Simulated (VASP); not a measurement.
B3Pd2, 5 atoms in the cell. The structure is cubic, space group Pm-3m (No. 221). The conventional cell has a = 4.049 Å, b = 4.049 Å, c = 4.049 Å, α = 90.00°, β = 90.00°, γ = 90.00°. Within 2.7 Å of B (site symmetry 4/mmm) lie 2 Pd at 2.02 Å. Pd (site symmetry m-3m) has 6 B at 2.02 Å within 2.7 Å. Within 3.8 Å of Pd (site symmetry m-3m) lie 12 B at 2.86 Å and 8 Pd at 3.51 Å. The cell was generated, and may not be a known phase.

| Quantity | Value |
| --- | --- |
| Program | VASP 6.6.1 |
| Task | relaxation of cell and atoms |
| Functional | PBE |
| Potentials or basis | VASP PAW PBE potentials, release 64 (B, Pd) |
| Cutoff | 500 eV |
| k mesh | 10 × 10 × 10 |
| Occupations | gaussian, width 0.1 eV |
| Spin | no spin polarisation |
| Dipole correction | no |
| Further INCAR settings | ALGO = Normal; EDIFF = 1e-07; IBRION = 2; EDIFFG = -0.01; NSW = 100; ISIF = 3 |

Potentials or basis: VASP PAW PBE potentials, release 64 (B, Pd).

Launch:

```bash
$ cat potpaw_PBE.64/B/POTCAR potpaw_PBE.64/Pd/POTCAR > POTCAR
$ mpirun -np 1 vasp_std > vasp.out
```

Hardware: 1 thread of Intel Xeon 8481C, with other jobs on the host.

Question: How long does it take, and how much memory?

Answer: It took 87 s on 1 thread of Intel Xeon 8481C (shared host), peak memory 0.2 GiB. Counts: scf iterations 16, k points 56, ion steps 1.
